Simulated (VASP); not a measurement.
Input of a VASP 6.6.1 run:

File INCAR:

```
SYSTEM = H4RuCl
ALGO     = Normal         ! electronic algorithm
EDIFF    = 1E-6           ! SCF threshold, eV
ENCUT    = 500            ! plane-wave cutoff, eV
GGA      = PE             ! functional
GGA_COMPAT= .False.      
ISIF     = 2              ! what is computed and relaxed
ISMEAR   = 0              ! smearing method
ISPIN    = 2              ! spin polarisation
LASPH    = .True.         ! aspherical terms in the spheres
LCHARG   = .False.        ! write CHGCAR
LMAXMIX  = 4              ! l up to which the mixer works
LORBIT   = 11             ! projections on sites
LREAL    = .False.        ! projectors in reciprocal space
LWAVE    = .False.        ! write WAVECAR
MAGMOM   = 0 0 0 0 1 0    ! initial moments
NBANDS   = 26             ! bands
NELM     = 200            ! most SCF steps
PREC     = Accurate       ! precision mode
SIGMA    = 0.1            ! smearing width, eV
```

KPOINTS

```
k-points
0
Gamma
  4 4 4
  0 0 0
```

POSCAR

```
H4RuCl
1.0
    0.0000000000      3.2917681000      3.2917681000
    3.2917681000      0.0000000000      3.2917681000
    3.2917681000      3.2917681000      0.0000000000
H Ru Cl
4 1 1
Direct
    0.1238990400      0.6253669900      0.6253669900
    0.6253669900      0.6253669900      0.6253669900
    0.6253669900      0.6253669900      0.1238990400
    0.6253669900      0.1238990400      0.6253669900
    0.0000000000      0.0000000000      0.0000000000
    0.2500000000      0.2500000000      0.2500000000
```

Potentials or basis: VASP PAW PBE potentials, release 64 (H, Ru_pv, Cl).

The run is started by

```bash
$ cat potpaw_PBE.64/H/POTCAR potpaw_PBE.64/Ru_pv/POTCAR potpaw_PBE.64/Cl/POTCAR > POTCAR
$ mpirun -np 1 vasp_std > vasp.out
```

(1) What does it give for the band gap on the k mesh?

(2) What does it give for the net moment?

(3) Predict the pressure.

Answers

(1) zero (filled and empty bands overlap).

(2) 0.96 μB per cell.

(3) -16.5 GPa.

Caveat: the k points lie up to 0.41 Å⁻¹ apart, too coarse for converged energies and pressures of a metal.

The PBE single point behind this (6 atoms in its input) needed 66 s on one MPI rank of Intel Xeon 8481C. The host was shared with other jobs.
